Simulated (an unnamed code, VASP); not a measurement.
One calculation of InAs, two programs

```xyz
2
Lattice="0.0154 3.0279 2.9961 3.0279 0.0154 2.9961 3.0433 3.0433 0.0000" Properties=species:S:1:pos:R:3 pbc="T T T"
In    0.0000    0.0000    0.0053
As    1.5217    1.5217    1.4928
```

Change from the starting cell: strained cell.

Alike in both runs: functional LDA; k mesh 10 × 10 × 10; occupations gaussian, width 0.1 eV; no spin polarisation.

The unnamed code relaxed the structure, and its values are those at the end. VASP's run is a single point on that final structure, the one shown.

```csv
,VASP,unnamed code
version,VASP 6.6.1,unnamed code
potentials or method,"VASP PAW LDA potentials, release 64 (In_d, As), cutoff 500 eV","scalar-relativistic, plane waves, PAW"
valence electrons in the cell,18,28
```

VASP gave:

- gap on the k mesh at the Fermi level (eV): none
- pressure (GPa): -0.1

Problem. Estimate the unnamed code's values.

Solution. gap on the k mesh at the Fermi level (eV): none; pressure (GPa): -0.3.

LDA's correlation is that of Perdew and Zunger in VASP and of Perdew and Wang (1992) in the unnamed code. A gap of «none» marks a metal or a gap that the smearing closes. VASP's potentials hold 18 valence electrons a cell and the unnamed code's 28, so a difference there can come from the potentials and not from the codes. The unnamed code's warnings: stress scf threshold loose.

Time and hardware:

- unnamed code: 6.9 s of wall time on 4 threads of an Intel Xeon Platinum 8488C (Sapphire Rapids), started by `dft run input.yaml --threads 4 --pin off --max-ram 8192MiB --backend cpu --events-out ev --progress --plain --runs-dir out`.

Each time is that of a single run on a host shared with other jobs, which can slow it. The unnamed code's time covers its whole relaxation, of 3 steps. The unnamed code was a development build.
